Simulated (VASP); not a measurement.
# SrNiH2 (Cmcm) in VASP: single point with PBE

Aim: the single point of SrNiH2 with PBE.

Program: VASP 6.6.1. These are calculated values, not measurements. Logs are shortened: lines on timing, memory, paths and dates and some standing lists are left out, and cuts for length are marked.

### Step 1. The cell of the first run

It takes space group Cmcm (No. 63, orthorhombic). The conventional cell has a = 3.527 Å, b = 16.113 Å, c = 3.855 Å, α = 90.00°, β = 90.00°, γ = 90.00°. Within 3.2 Å of Sr (site symmetry m2m) lie 7 H at 2.42 to 2.62 Å and 4 Ni at 3.14 Å. Ni (site symmetry m2m) has 4 H at 1.87 to 1.93 Å within 2.5 Å. Within 2.8 Å of H (site symmetry m2m) lie 3 Ni at 1.87 to 1.93 Å and 2 Sr at 2.55 Å and 4 H at 2.62 to 2.80 Å. Within 2.8 Å of H (site symmetry m2m) lie 1 Ni at 1.93 Å and 5 Sr at 2.42 to 2.62 Å and 2 H at 2.80 Å.

### Step 2. Single point, PBE

Input file POSCAR:

```
SrNiH2
1.0
    3.5265320000      0.0000000000      0.0000000000
    1.7632660000     -8.0565640000      0.0000000000
    0.0000000000      0.0000000000     -3.8554520000
Sr Ni H
2 2 4
Direct
    0.3310000000      0.3380000000      0.7500000000
    0.6690000000      0.6620000000      0.2500000000
    0.0610000000      0.8780000000      0.7500000000
    0.9390000000      0.1220000000      0.2500000000
    0.9450000000      0.1100000000      0.7500000000
    0.0550000000      0.8900000000      0.2500000000
    0.1810000000      0.6380000000      0.7500000000
    0.8190000000      0.3620000000      0.2500000000
```

Input file INCAR.step1:

```
  PREC = Accurate
  ENCUT = 520
  EDIFF = 1E-6
  ISMEAR = -1
  SIGMA = 0.1
  LREAL = False
  LASPH = True
  NELM = 80
  ALGO = Normal
  ISIF = 2
  LWAVE = False
  LCHARG = True
  LMAXMIX = 4
  GGA = PE
  NBANDS = 32
```

Input file KPOINTS.step1:

```
Automatic mesh
0
Gamma
  7 7 7
```

Input file INCAR.step2:

```
  PREC = Accurate
  ENCUT = 520
  EDIFF = 1E-6
  ISMEAR = -5
  SIGMA = 0.1
  LREAL = False
  LASPH = True
  NELM = 80
  ALGO = Normal
  ISIF = 2
  LWAVE = False
  LCHARG = False
  LMAXMIX = 4
  GGA = PE
  LORBIT = 11
  NEDOS = 2001
  ICHARG = 11
```

Input file KPOINTS.step2:

```
Automatic mesh
0
Gamma
  11 11 11
```

Potentials or basis: VASP PAW PBE potentials, release 64 (Sr_sv, Ni, H).

The run is started by

```bash
> cat potpaw_PBE.64/Sr_sv/POTCAR potpaw_PBE.64/Ni/POTCAR potpaw_PBE.64/H/POTCAR > POTCAR
> cp INCAR.step1 INCAR
> cp KPOINTS.step1 KPOINTS
> mpirun -np 1 vasp_std > vasp.out
> cp INCAR.step2 INCAR
> cp KPOINTS.step2 KPOINTS
> mpirun -np 1 vasp_std > vasp.out
```

OUTCAR:

```text
PREC = Accurate
   ENCUT = 520
   EDIFF = 1E-6
   ISMEAR = -5
   LREAL = False
   LASPH = True
   NELM = 80
   ISIF = 2
   GGA = PE
   LORBIT = 11
   ICHARG = 11

 ion  position               nearest neighbor table
   1  0.331  0.338  0.750-   7 2.42   5 2.55   5 2.55   8 2.62   8 2.62   8 2.62   8 2.62   4 3.14
                             4 3.14   4 3.14   4 3.14   2 3.69   2 3.69   2 3.69   2 3.69   3 4.10
   2  0.669  0.662  0.250-   8 2.42   6 2.55   6 2.55   7 2.62   7 2.62   7 2.62   7 2.62   3 3.14
                             3 3.14   3 3.14   3 3.14   1 3.69   1 3.69   1 3.69   1 3.69   4 4.10
   3  0.061  0.878  0.750-   5 1.87   6 1.93   6 1.93   7 1.93   4 2.75   4 2.75   2 3.14   2 3.14
                             2 3.14   2 3.14   1 4.10   1 4.10
   4  0.939  0.122  0.250-   6 1.87   5 1.93   5 1.93   8 1.93   3 2.75   3 2.75   1 3.14   1 3.14
                             1 3.14   1 3.14   2 4.10   2 4.10
   5  0.945  0.110  0.750-   3 1.87   4 1.93   4 1.93   1 2.55   1 2.55
   6  0.055  0.890  0.250-   4 1.87   3 1.93   3 1.93   2 2.55   2 2.55
   7  0.181  0.638  0.750-   3 1.93   1 2.42   2 2.62   2 2.62   2 2.62   2 2.62
   8  0.819  0.362  0.250-   4 1.93   2 2.42   1 2.62   1 2.62   1 2.62   1 2.62

  LATTYP: Found a base centered orthorhombic cell.
 ALAT       =     3.5265320000
 B/A-ratio  =     4.5691143594
 C/A-ratio  =     1.0932701022

  Lattice vectors:

 A1 = (   1.7632660000,   8.0565640000,   0.0000000000)
 A2 = (   1.7632660000,  -8.0565640000,   0.0000000000)
 A3 = (   0.0000000000,   0.0000000000,  -3.8554520000)

Analysis of symmetry for initial positions (statically):
=====================================================================
 Subroutine PRICEL returns:
 Original cell was already a primitive cell.

 Routine SETGRP: Setting up the symmetry group for a
 base centered orthorhombic supercell.

 Subroutine GETGRP returns: Found  8 space group operations
 (whereof  4 operations were pure point group operations)
 out of a pool of  8 trial point group operations.

The static configuration has the point symmetry C_2h.
 The point group associated with its full space group is D_2h.

Analysis of symmetry for dynamics (positions and initial velocities):
=====================================================================
 Subroutine PRICEL returns:
 Original cell was already a primitive cell.

 Routine SETGRP: Setting up the symmetry group for a
 base centered orthorhombic supercell.

 Subroutine GETGRP returns: Found  8 space group operations
 (whereof  4 operations were pure point group operations)
 out of a pool of  8 trial point group operations.

The dynamic configuration has the point symmetry C_2h.
[... 136 lines left out ...]
  Fermi-wavevector in a.u.,A,eV,Ry     =   1.207910  2.282620 19.851547  1.459048
  Thomas-Fermi vector in A             =   2.343534
   LORBIT       =     11    0 simple, 1 ext, 2 COOP (PROOUT), +10 PAW based schemes
   GGA     = PE    functional components
   LHFCALC =     F    Hartree Fock is set to
   AEXX    =    0.0000 exact exchange contribution
   IVDW    =     0    specifies the selected vdW correction
   LEPSILON=     F    determine dielectric tensor
   LRPA    =     F    only Hartree local field effects (RPA)
 non-spin polarized calculation
 Fermi weights with tetrahedron method with Bloechl corrections
  energy-cutoff  :      520.00
  volume of cell :      109.54
 maximum number of plane-waves:      2976

 number of electron      44.0000019 magnetization

 Free energy of the ion-electron system (eV)
  ---------------------------------------------------
  ext. energy  EPLUGINS =         0.00000000
  ---------------------------------------------------
  free energy    TOTEN  =       -28.05839836 eV

  energy without entropy =      -28.05839836  energy(sigma->0) =      -28.05839836

 E-fermi :   3.9473     XC(G=0):  -9.7454

 val. band max:        3.9466127649   @ k =  -0.2727   0.2727   0.0909
 cond. band min:       3.9189471872   @ k =   0.4545   0.0909   0.1818
 fundamental gap:     -0.0276655777
 Fermi energy:         3.9472971196

 k-point     1 :       0.0000    0.0000    0.0000
  band No.  band energies     occupation
      1     -31.8080      2.00000
      2     -31.7364      2.00000
      3     -14.1205      2.00000
      4     -13.8089      2.00000
      5     -13.6979      2.00000
      6     -13.6747      2.00000
[... 709 lines left out ...]
     26       6.5242      0.00000
     27       7.5035      0.00000

 [... further k-points ...]

------------------------ aborting loop because EDIFF is reached ----------------------------------------

  FORCE on cell =-STRESS in cart. coord.  units (eV):
  Direction    XX          YY          ZZ          XY          YZ          ZX
  --------------------------------------------------------------------------------------
  -------------------------------------------------------------------------------------
  Total        5.4983805     -2.6283837     -1.4581576      0.0000000      0.0000000      0.0000000
  in kB       80.4215391    -38.4438045    -21.3276037      0.0000000      0.0000000      0.0000000
  external PRESSURE =       6.8833770 kB  Pullay stress =       0.0000000 kB

 VOLUME and BASIS-vectors are now :
 -----------------------------------------------------------------------------
  energy-cutoff  :      520.00
  volume of cell :      109.54
      direct lattice vectors                 reciprocal lattice vectors
     3.526532000  0.000000000  0.000000000     0.283564703  0.062061196  0.000000000
     1.763266000 -8.056564000  0.000000000     0.000000000 -0.124122393  0.000000000
     0.000000000  0.000000000 -3.855452000     0.000000000  0.000000000 -0.259372961

 POSITION                                       TOTAL-FORCE (eV/Angst)
 -----------------------------------------------------------------------------------
      1.76327     -2.72312     -2.89159        -0.000000      1.832163      0.000000
      3.52653     -5.33345     -0.96386         0.000000     -1.832163      0.000000
      1.76327     -7.07366     -2.89159        -0.000000     -0.362667      0.000000
      3.52653     -0.98290     -0.96386         0.000000      0.362667     -0.000000
      3.52653     -0.88622     -2.89159        -0.000000      0.350102      0.000000
      1.76327     -7.17034     -0.96386         0.000000     -0.350102      0.000000
      1.76327     -5.14009     -2.89159        -0.000000     -0.945720      0.000000
      3.52653     -2.91648     -0.96386         0.000000      0.945720      0.000000
 -----------------------------------------------------------------------------------
    total drift:                               -0.000000      0.000000      0.000000

  FREE ENERGIE OF THE ION-ELECTRON SYSTEM (eV)
  ---------------------------------------------------
  free  energy   TOTEN  =       -28.0583983601 eV

  energy  without entropy=      -28.0583983601  energy(sigma->0) =      -28.05839836

 total charge

# of ion       s       p       d       tot
------------------------------------------
    1        2.035   5.762   0.293   8.090
    2        2.035   5.762   0.293   8.090
    3        0.370   0.269   8.452   9.091
    4        0.370   0.269   8.452   9.091
    5        0.491   0.015   0.000   0.506
    6        0.491   0.015   0.000   0.506
    7        0.514   0.008   0.000   0.522
    8        0.514   0.008   0.000   0.522
--------------------------------------------------
tot          6.818  12.108  17.490  36.416
```

OUTCAR.step1:

```text
PREC = Accurate
   ENCUT = 520
   EDIFF = 1E-6
   ISMEAR = -1
   LREAL = False
   LASPH = True
[... 1092 lines left out ...]
      1.76327     -7.17034     -0.96386         0.000000     -0.356012     -0.000000
      1.76327     -5.14009     -2.89159        -0.000000     -0.952086     -0.000000
      3.52653     -2.91648     -0.96386         0.000000      0.952086     -0.000000
 -----------------------------------------------------------------------------------
    total drift:                               -0.000000     -0.000000      0.000000

  FREE ENERGIE OF THE ION-ELECTRON SYSTEM (eV)
  ---------------------------------------------------
  free  energy   TOTEN  =       -28.1219469929 eV

  energy  without entropy=      -27.9934568657  energy(sigma->0) =      -28.05770193
```

Run time: 14 min. Hardware: 1 thread of Intel Xeon (Emerald Rapids), shared host; peak memory 0.68 GiB.

What came out:

```yaml
Valence_electrons_inside_the_program's_atomic_spheres: Sr 8.09; Ni 9.09; H 0.51, 0.52 (each value once)
```

Spin polarisation is off, so any magnetic state and its effect on volume and gap are missing.
